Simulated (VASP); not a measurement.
Runs of VASP 6.6.1 on SiGe. The structure is that of space group P-6m2 (No. 187), or close to it. The cells are those of the table. 

```csv
cell,gap on the mesh (eV)
"a = 3.795, b = 3.795, c = 28.000 Å, angles 90.0, 90.0, 120.0°, 2 atoms",0.04
"a = 3.744, b = 3.744, c = 28.000 Å, angles 90.0, 90.0, 120.0°, 2 atoms",(a)
"a = 4.099, b = 4.099, c = 28.000 Å, angles 90.0, 90.0, 120.0°, 2 atoms",none
"a = 3.997, b = 3.997, c = 28.000 Å, angles 90.0, 90.0, 120.0°, 2 atoms",none
```

Alike in all rows: task single point; level PBE; potentials or basis VASP PAW PBE potentials, release 64 (Si, Ge_d); no spin polarisation; k mesh 12 × 12 × 1; cutoff (eV) 410; smearing gaussian 0.1 eV.

Estimate the missing entries.

(a) 0.06.

Caveats: semilocal functionals underestimate gaps, and a narrow one can read as zero (at least some runs).

A k mesh can miss the band edges, and the runs leave out spin-orbit coupling on Ge.

A gap of «none» marks levels without a gap at the run's occupations.

Time and hardware: 4 timed runs behind this (PBE single point; inputs of 2 atoms) took 1.9 to 3 min of wall time each, on one MPI rank of Intel Xeon 8481C. Launch command: `mpirun -np 1 vasp_std > vasp.out`. The hosts were shared with other jobs.
